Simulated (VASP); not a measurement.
# BaY3Si (P-6m2) in VASP: single point with PBE

Aim: the single point of BaY3Si with PBE.

Everything below comes from runs of VASP 6.6.1. Logs are shortened: lines on timing, memory, paths and dates and some standing lists are left out, and cuts for length are marked.

### Step 1. The cell of the first run

The structure is hexagonal, space group P-6m2 (No. 187). Conventional cell: a = 4.714 Å, b = 4.714 Å, c = 8.921 Å, α = 90.00°, β = 90.00°, γ = 120.00°. Ba (site symmetry -6m2) has 5 Y at 2.72 to 2.98 Å within 3.6 Å. Y (site symmetry -6m2) has 3 Ba at 2.72 Å within 3.6 Å. Y (site symmetry 3m) has 4 Y at 2.96 to 4.04 Å and 1 Ba at 2.98 Å and 3 Si at 3.10 Å within 4.1 Å. Si (site symmetry -6m2) has 6 Y at 3.10 Å within 4.1 Å.

The cell was generated, and may not be a known phase.

### Step 2. Single point, PBE

INCAR

```
  PREC = Accurate
  ENCUT = 500
  EDIFF = 1E-6
  ISMEAR = 0
  SIGMA = 0.1
  LREAL = F
  LASPH = T
  NELM = 300
  ALGO = All
  ISIF = 2
  LWAVE = F
  LCHARG = F
  GGA = PE
  NBANDS = 32
  GGA_COMPAT = F
  ISEARCH = 1
  KPAR = 4
```

KPOINTS

```
Automatic mesh
0
Gamma
  12 12 4
```

POSCAR

```
BaY3Si
1.0
    4.7140952434      0.0000000000      0.0000000000
   -2.3570476217      4.0825262367      0.0000000000
    0.0000000000      0.0000000000      8.9212827575
Ba Y Si
1 3 1
Direct
    0.6666666667      0.3333333333      0.5000000000
    0.3333333333      0.6666666667      0.5000000000
    0.6666666667      0.3333333333      0.1660776957
    0.6666666667      0.3333333333      0.8339223043
    0.3333333333      0.6666666667      0.0000000000
```

Potentials or basis: VASP PAW PBE potentials, release 64 (Ba_sv, Y_sv, Si).

Command:

```bash
cat potpaw_PBE.64/Ba_sv/POTCAR potpaw_PBE.64/Y_sv/POTCAR potpaw_PBE.64/Si/POTCAR > POTCAR
mpirun -np 4 vasp_std > vasp.out
```

OUTCAR:

```text
PREC = Accurate
   ENCUT = 500
   EDIFF = 1E-6
   ISMEAR = 0
   LREAL = F
   LASPH = T
   NELM = 300
   ISIF = 2
   GGA = PE

 ion  position               nearest neighbor table
   1  0.667  0.333  0.500-   2 2.72   2 2.72   2 2.72   4 2.98   3 2.98
   2  0.333  0.667  0.500-   1 2.72   1 2.72   1 2.72   3 4.04   4 4.04   3 4.04   4 4.04   4 4.04
                             3 4.04
   3  0.667  0.333  0.166-   4 2.96   1 2.98   5 3.10   5 3.10   5 3.10   2 4.04   2 4.04   2 4.04

   4  0.667  0.333  0.834-   3 2.96   1 2.98   5 3.10   5 3.10   5 3.10   2 4.04   2 4.04   2 4.04

   5  0.333  0.667  0.000-   3 3.10   4 3.10   3 3.10   4 3.10   3 3.10   4 3.10

  LATTYP: Found a hexagonal cell.
 ALAT       =     4.7140952434
 C/A-ratio  =     1.8924697735

  Lattice vectors:

 A1 = (   4.7140952434,   0.0000000000,   0.0000000000)
 A2 = (  -2.3570476217,   4.0825262367,   0.0000000000)
 A3 = (   0.0000000000,   0.0000000000,   8.9212827575)

Analysis of symmetry for initial positions (statically):
=====================================================================
 Subroutine PRICEL returns:
 Original cell was already a primitive cell.

 Routine SETGRP: Setting up the symmetry group for a
 hexagonal supercell.

 Subroutine GETGRP returns: Found 12 space group operations
 (whereof 12 operations were pure point group operations)
 out of a pool of 24 trial point group operations.

The static configuration has the point symmetry D_3h.

Analysis of symmetry for dynamics (positions and initial velocities):
=====================================================================
 Subroutine PRICEL returns:
 Original cell was already a primitive cell.

 Routine SETGRP: Setting up the symmetry group for a
 hexagonal supercell.

 Subroutine GETGRP returns: Found 12 space group operations
 (whereof 12 operations were pure point group operations)
 out of a pool of 24 trial point group operations.

The dynamic configuration has the point symmetry D_3h.

 Subroutine INISYM returns: Found 12 space group operations
 (whereof 12 operations are pure point group operations),
 and found     1 'primitive' translations

----------------------------------------------------------------------------------------

                                     Primitive cell

  volume of cell :     171.6938

  direct lattice vectors                    reciprocal lattice vectors
     4.714095243  0.000000000  0.000000000     0.212129783  0.122473187  0.000000000
    -2.357047622  4.082526237  0.000000000     0.000000000  0.244946374  0.000000000
     0.000000000  0.000000000  8.921282758     0.000000000  0.000000000  0.112091504

  length of vectors
     4.714095243  4.714095243  8.921282758     0.244946374  0.244946374  0.112091504

  position of ions in fractional coordinates (direct lattice)
     0.666666667  0.333333333  0.500000000
     0.333333333  0.666666667  0.500000000
     0.666666667  0.333333333  0.166077696
     0.666666667  0.333333333  0.833922304
     0.333333333  0.666666667  0.000000000

  ion indices of the primitive-cell ions
   primitive index   ion index
                 1           1
                 2           2
                 3           3
                 4           4
                 5           5

----------------------------------------------------------------------------------------

 KPOINTS: Automatic mesh

Automatic generation of k-mesh.
 Grid dimensions read from file:
 generate k-points for:   12   12    4

 Generating k-lattice:

  Cartesian coordinates                     Fractional coordinates (reciprocal lattice)
     0.017677482  0.010206099  0.000000000     0.083333333  0.000000000  0.000000000
     0.000000000  0.020412198  0.000000000     0.000000000  0.083333333  0.000000000
     0.000000000  0.000000000  0.028022876     0.000000000  0.000000000  0.250000000

  Length of vectors
     0.020412198  0.020412198  0.028022876

  Shift w.r.t. Gamma in fractional coordinates (k-lattice)
     0.000000000  0.000000000  0.000000000

 Subroutine IBZKPT returns following result:
 ===========================================

 Found     57 irreducible k-points:

 Following reciprocal coordinates:
            Coordinates               Weight
  0.000000  0.000000  0.000000      1.000000
  0.083333 -0.000000  0.000000      6.000000
  0.166667 -0.000000  0.000000      6.000000
  0.250000 -0.000000  0.000000      6.000000
  0.333333 -0.000000  0.000000      6.000000
  0.416667  0.000000  0.000000      6.000000
[... 16 lines left out ...]
  0.250000 -0.000000  0.250000     12.000000
  0.333333 -0.000000  0.250000     12.000000
 [... further k-points ...]
   k-points           NKPTS =     57   k-points in BZ     NKDIM =     57   number of bands    NBANDS=     32
   number of dos      NEDOS =    301   number of ions     NIONS =      5
   total plane-waves  NPLWV =  90720
   dimension x,y,z NGX =    36 NGY =   36 NGZ =   70
   dimension x,y,z NGXF=    72 NGYF=   72 NGZF=  140
   ions per type =               1   3   1
   NGX,Y,Z   is equivalent  to a cutoff of  12.70, 12.70, 13.04 a.u.
   NGXF,Y,Z  is equivalent  to a cutoff of  25.39, 25.39, 26.09 a.u.
 SYSTEM =  unknown system
   PREC   = accura    normal or accurate (medium, high low for compatibility)
   ISTART =      0    job   : 0-new  1-cont  2-samecut
   ICHARG =      2    charge: 1-file 2-atom 10-const
   ISPIN  =      1    spin polarized calculation?
   LNONCOLLINEAR =      F non collinear calculations
   LSORBIT =      F    spin-orbit coupling
   LASPH  =      T    aspherical Exc in radial PAW
   ENCUT  =  500.0 eV  36.75 Ry    6.06 a.u.   8.59  8.59 16.27*2*pi/ulx,y,z
   NELM   =    300;   NELMIN=  2; NELMDL= -5     # of ELM steps
   EDIFF  = 0.1E-05   stopping-criterion for ELM
   LREAL  =      F    real-space projection
   EDIFFG = 0.1E-04   stopping-criterion for IOM
   NSW    =      0    number of steps for IOM
   IBRION =     -1    ionic relax: 0-MD 1-quasi-New 2-CG
   NFREE  =      0    steps in history (QN), initial steepest desc. (CG)
   ISIF   =      2    stress and relaxation
   ISYM   =      2    0-nonsym 1-usesym 2-fastsym
   POTIM  = 0.5000    time-step for ionic-motion
   TEBEG  =    0.0;   TEEND  =   0.0 temperature during run
   PSTRESS=    0.0 pullay stress
   NELECT =      47.0000    total number of electrons
   NUPDOWN=      -1.0000    fix difference up-down
   EMIN   =  10.00;   EMAX   =-10.00  energy-range for DOS
   EFERMI =   0.00;   METHOD = LEGACY
   ISMEAR =     0;   SIGMA  =   0.10  broadening in eV -4-tet -1-fermi 0-gaus
   EFERMI_NEDOS =   21; number of points for ismear=-14 and -15
   IALGO  =     58    algorithm
   IMIX   =      4    mixing-type and parameters
     AMIX     =   0.40;   BMIX     =  1.00
     AMIX_MAG =   1.60;   BMIX_MAG =  1.00
  volume/ion in A,a.u.               =      34.34       231.73
  Fermi-wavevector in a.u.,A,eV,Ry     =   1.062974  2.008729 15.373404  1.129913
  Thomas-Fermi vector in A             =   2.198443
   LORBIT       =      0    0 simple, 1 ext, 2 COOP (PROOUT), +10 PAW based schemes
   GGA     = PE    functional components
   LHFCALC =     F    Hartree Fock is set to
   AEXX    =    0.0000 exact exchange contribution
   IVDW    =     0    specifies the selected vdW correction
   LEPSILON=     F    determine dielectric tensor
   LRPA    =     F    only Hartree local field effects (RPA)
 non-spin polarized calculation
 Gauss-broadening in eV      SIGMA  =   0.10
  energy-cutoff  :      500.00
  volume of cell :      171.69
 maximum number of plane-waves:      4389
 NGX is ok and might be reduce to    36

 number of electron      47.0000000 magnetization

 Free energy of the ion-electron system (eV)
  ---------------------------------------------------
  ext. energy  EPLUGINS =         0.00000000
  ---------------------------------------------------
  free energy    TOTEN  =       -21.77230565 eV

  energy without entropy =      -21.74955684  energy(sigma->0) =      -21.76093125

 E-fermi :   2.6332     XC(G=0):  -8.8271

 val. band max:        2.6244332469   @ k =   0.0000   0.0000   0.0000
 cond. band min:       2.6431157556   @ k =   0.4167   0.1667   0.0000
 fundamental gap:      0.0186825087
 Fermi energy:         2.6332278562

 k-point     1 :       0.0000    0.0000    0.0000
  band No.  band energies     occupation
      1     -40.3779      2.00000
      2     -40.3096      2.00000
      3     -40.2860      2.00000
      4     -25.6452      2.00000
      5     -20.7842      2.00000
      6     -20.7842      2.00000
[... 24 lines left out ...]
     31       4.6899      0.00000
     32       5.2135      0.00000

 k-point     2 :       0.0833   -0.0000    0.0000
  band No.  band energies     occupation
      1     -40.3778      2.00000
      2     -40.3091      2.00000
      3     -40.2860      2.00000
      4     -25.6603      2.00000
      5     -20.7875      2.00000
      6     -20.7840      2.00000
[... 24 lines left out ...]
     31       4.5510      0.00000
     32       5.3517      0.00000

 k-point     3 :       0.1667   -0.0000    0.0000
  band No.  band energies     occupation
      1     -40.3775      2.00000
      2     -40.3077      2.00000
      3     -40.2858      2.00000
      4     -25.7009      2.00000
      5     -20.7965      2.00000
      6     -20.7832      2.00000
[... 24 lines left out ...]
     31       4.6386      0.00000
     32       5.4025      0.00000

 k-point     4 :       0.2500   -0.0000    0.0000
  band No.  band energies     occupation
      1     -40.3770      2.00000
      2     -40.3057      2.00000
      3     -40.2856      2.00000
      4     -25.7549      2.00000
      5     -20.8088      2.00000
      6     -20.7820      2.00000
[... 654 lines left out ...]
     31       4.8538      0.00000
     32       4.9228      0.00000

 k-point    23 :       0.2500   -0.0000    0.2500
  band No.  band energies     occupation
      1     -40.3767      2.00000
      2     -40.3068      2.00000
      3     -40.2849      2.00000
      4     -25.7538      2.00000
      5     -20.8125      2.00000
      6     -20.8087      2.00000
[... 24 lines left out ...]
     31       4.9252      0.00000
     32       5.0553      0.00000

 k-point    24 :       0.3333   -0.0000    0.2500
  band No.  band energies     occupation
      1     -40.3764      2.00000
      2     -40.3045      2.00000
      3     -40.2850      2.00000
      4     -25.8061      2.00000
      5     -20.8208      2.00000
      6     -20.8107      2.00000
[... 24 lines left out ...]
     31       4.9031      0.00000
     32       5.5458      0.00000

 [... further k-points ...]

------------------------ aborting loop because EDIFF is reached ----------------------------------------

  FORCE on cell =-STRESS in cart. coord.  units (eV):
  Direction    XX          YY          ZZ          XY          YZ          ZX
  --------------------------------------------------------------------------------------
  -------------------------------------------------------------------------------------
  Total        0.7780394      0.7780394      0.2979271      0.0000000      0.0000000      0.0000000
  in kB        7.2603492      7.2603492      2.7801350      0.0000000      0.0000000      0.0000000
  external PRESSURE =       5.7669445 kB  Pullay stress =       0.0000000 kB

 VOLUME and BASIS-vectors are now :
 -----------------------------------------------------------------------------
  energy-cutoff  :      500.00
  volume of cell :      171.69
      direct lattice vectors                 reciprocal lattice vectors
     4.714095243  0.000000000  0.000000000     0.212129783  0.122473187  0.000000000
    -2.357047622  4.082526237  0.000000000     0.000000000  0.244946374  0.000000000
     0.000000000  0.000000000  8.921282758     0.000000000  0.000000000  0.112091504

 POSITION                                       TOTAL-FORCE (eV/Angst)
 -----------------------------------------------------------------------------------
      2.35705      1.36084      4.46064        -0.000000      0.000000      0.000000
     -0.00000      2.72168      4.46064         0.000000     -0.000000      0.000000
      2.35705      1.36084      1.48163         0.000000     -0.000000     -0.049123
      2.35705      1.36084      7.43966         0.000000     -0.000000      0.049123
     -0.00000      2.72168      0.00000         0.000000     -0.000000      0.000000
 -----------------------------------------------------------------------------------
    total drift:                               -0.000000      0.000000      0.000000

  FREE ENERGIE OF THE ION-ELECTRON SYSTEM (eV)
  ---------------------------------------------------
  free  energy   TOTEN  =       -21.7723056478 eV

  energy  without entropy=      -21.7495578441  energy(sigma->0) =      -21.76093175
```

Run time: 6.1 min. Hardware: 4 MPI ranks of Intel Xeon Platinum 8259CL at 2.50GHz (Skylake/Cascade Lake), shared host; peak memory 0.75 GiB.

Results:

| Item | Value |
| --- | --- |
| Free energy | -21.7723 eV |
| Pressure | 0.6 GPa |
| Largest force | 0.049 eV/Å |
| Band gap on the k mesh | zero (an odd number of electrons rules out a gap without spin polarisation) |

Forces on the atoms (eV/Å):
```
Ba   0.000  0.000  0.000
Y    0.000  0.000  0.000
Y    0.000  0.000 -0.049
Y    0.000  0.000  0.049
Si   0.000  0.000  0.000
```

Caveat: spin-orbit coupling is left out, which moves the levels of the heavy elements.
